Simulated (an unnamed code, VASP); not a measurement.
# One calculation of ZnCd7S8, two programs

```xyz
16
Lattice="0.0000 0.0000 -6.6457 4.0793 7.0655 0.0000 4.0793 -7.0655 0.0000" Properties=species:S:1:pos:R:3 pbc="T T T"
Zn    2.0396   -1.1776   -0.0105
Cd    4.0925   -4.7027   -0.0105
Cd    4.0660    2.3628   -0.0105
Cd    6.1189   -1.1929   -0.0105
Cd    4.0353   -2.3298   -3.3112
Cd    2.0396    1.1268   -3.3112
Cd    6.1189    1.1776   -3.3447
Cd    4.1233    4.7358   -3.3112
S     2.0396   -1.1776   -4.3191
S     4.0969   -4.7002   -4.1351
S     4.0617    2.3653   -4.1351
S     6.1189   -1.1979   -4.1351
S     3.9649   -2.2891   -0.7848
S     2.0396    1.0455   -0.7848
S     6.1189    1.1776   -0.8293
S     4.1937    4.7764   -0.7848
```

Alike in both runs: task single point; functional r2SCAN; k mesh 4 × 6 × 6; occupations gaussian, width 0.02 eV; no spin polarisation.

|  | VASP | unnamed code |
| --- | --- | --- |
| version | VASP 6.6.1 | unnamed code |
| potentials or method | VASP PAW PBE potentials, release 64 (Zn, Cd, S) | scalar-relativistic, plane waves, PAW |
| plane-wave cutoff (eV) | 550 | 500 |
| valence electrons in the cell | 144 | 200 |

The unnamed code gave:

| Item | Value |
| --- | --- |
| gap on the k mesh at the Fermi level (eV) | 1.77 |
| least direct gap on the mesh (eV) | 1.77 |
| pressure (GPa) | 1.8 |
| rms of the force components (eV/Å) | 0.019 |

Task: What did VASP give for the same quantities?

Result: gap on the k mesh at the Fermi level (eV): 1.77; least direct gap on the mesh (eV): 1.77; pressure (GPa): 2.1; rms of the force components (eV/Å): 0.027.

VASP's potentials were made for PBE, not for r2SCAN. Atom by atom the forces differ by 0.009 eV/Å (rms over components). VASP's potentials hold 144 valence electrons a cell and the unnamed code's 200, so a difference there can come from the potentials and not from the codes.

Run times:

- unnamed code: 52 s of wall time on 4 threads of an Intel Xeon Platinum 8259CL (Skylake/Cascade Lake), started by `dft run input.yaml --threads 4 --pin off --max-ram 10240MiB --backend cpu --events-out ev --progress --plain --runs-dir out`.

Each time is that of a single run on a shared host, so it is rough. A time includes anything else that the run computed. The unnamed code was a development build. These times show the scale of the cost.
